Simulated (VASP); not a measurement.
# RaF2: single point with PBEsol

RaF2:

```
Ra F
1.0
     0.00000    3.22110    3.22110
     3.22110    0.00000    3.22110
     3.22110    3.22110    0.00000
Ra F
1 2
Direct
  0.00000 0.00000 0.00000
  0.25000 0.25000 0.25000
  0.75000 0.75000 0.75000
```

```
Program                : VASP 6.6.1
Task                   : single point
Functional             : PBEsol
Potentials or basis    : VASP PAW PBE potentials, release 64 (Ra_sv, F)
Cutoff                 : 520 eV
k mesh                 : 10 × 10 × 10
Occupations            : gaussian, width 0.05 eV
Spin                   : no spin polarisation
Dipole correction      : no
Further INCAR settings : ALGO = Normal; EDIFF = 1e-06; NBANDS = 19
```

```yaml
Pressure: -2.7 GPa
Band_gap_on_the_k_mesh: 5.83 eV (least direct gap 5.95 eV)
```

Levels at points of the mesh, in eV from the valence-band top:
```csv
k point,band 9,band 10,band 11,band 12,band 13,band 14,band 15,band 16
"(0.00, 0.00, 0.00)",-1.36,-0.13,-0.13,-0.13,5.83,9.59,9.59,11.57
"(0.50, 0.00, 0.00)",-0.74,-0.28,-0.12,-0.12,8.69,9.13,9.40,9.40
"(0.50, 0.50, 0.00)",-0.39,-0.25,-0.16,-0.16,7.16,9.09,11.39,12.47
```

Wall time 95 s on 1 thread of AMD EPYC 7R13 Processor (Zen 3) (shared host), peak memory 0.22 GiB.

Caveat: the PAW data sets were made with another functional, which shifts forces and pressure a little; spin-orbit coupling is left out, which moves the levels of the heavy elements. A k mesh can miss the band edges.
